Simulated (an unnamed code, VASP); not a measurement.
**One calculation of TiB4, two programs**

```
CELL_PARAMETERS angstrom
1.55651 -4.36525 0.00000
1.55651 4.36525 0.00000
0.00000 0.00000 3.06343
ATOMIC_POSITIONS crystal
Ti 0.00000 0.00000 0.00000
B 0.59608 0.40392 0.50000
B 0.29900 0.70100 0.00000
B 0.70100 0.29900 0.00000
B 0.40392 0.59608 0.50000
```

Change from the starting cell: the structure that the rattled cell fell into.

Alike in both runs: functional PBE; k mesh 12 × 12 × 12; occupations gaussian, width 0.1 eV; no spin polarisation.

The unnamed code relaxed the structure, and its values are those at the end. VASP's run is a single point on that final structure, the one shown.

|  | VASP | unnamed code |
| --- | --- | --- |
| version | VASP 6.6.1 | unnamed code |
| potentials or method | VASP PAW PBE potentials, release 64 (Ti_sv, B) | scalar-relativistic, plane waves, PAW |
| plane-wave cutoff (eV) | 520 | 420 |
| valence electrons in the cell | 24 | 24 |

|  | VASP | unnamed code | unnamed code less VASP |
| --- | --- | --- | --- |
| gap on the k mesh at the Fermi level (eV) | none | none | - |
| pressure (GPa) | 0.1 | 0.0 | -0.13 |
| rms of the force components (eV/Å) | 0.006 | 0.000 | -0.0060 |

A gap of «none» marks a metal or a gap that the smearing closes.

Run times:

- unnamed code: 113 s of wall time on 1 thread of an Arm Neoverse N1, started by `dft run input.yaml --threads 1 --pin off --max-ram 2560MiB --backend cpu --events-out ev --progress --plain --runs-dir out`.

Each time is that of a single run on a host shared with other jobs, which can slow it. The unnamed code's time covers its whole relaxation, of 5 steps. The unnamed code was a development build.
